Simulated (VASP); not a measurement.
# PbSe: vibrations by perturbation theory with PBEsol

The system is PbSe.

```
Pb Se
1.0
     0.00000    3.05155    3.05155
     3.05155    0.00000    3.05155
     3.05155    3.05155    0.00000
Pb Se
1 1
Direct
  0.00000 0.00000 0.00000
  0.50000 0.50000 0.50000
```

```json
{
 "Program": "VASP 6.6.1",
 "Task": "vibrations by perturbation theory",
 "Functional": "PBEsol",
 "Potentials or basis": "VASP PAW PBE potentials, release 64 (Pb_d, Se)",
 "Cutoff": "520 eV",
 "k mesh": "10 × 10 × 10",
 "Occupations": "gaussian, width 0.01 eV",
 "Spin": "no spin polarisation",
 "Dipole correction": "no",
 "Further INCAR settings": "ALGO = Normal; EDIFF = 1e-08; NBANDS = 17; IBRION = 8; NSW = 1"
}
```

* Highest phonon frequency at Γ, LO-TO splitting left out: 47 cm⁻¹

Phonon frequencies in cm⁻¹ (negative: imaginary):
| q point | frequencies |
| --- | --- |
| (0.000, 0.000, 0.000) | 0 0 0 47 47 47 |

It took 11 min on 1 thread of Intel Xeon 8259CL, on a shared host, peak memory 0.36 GiB.
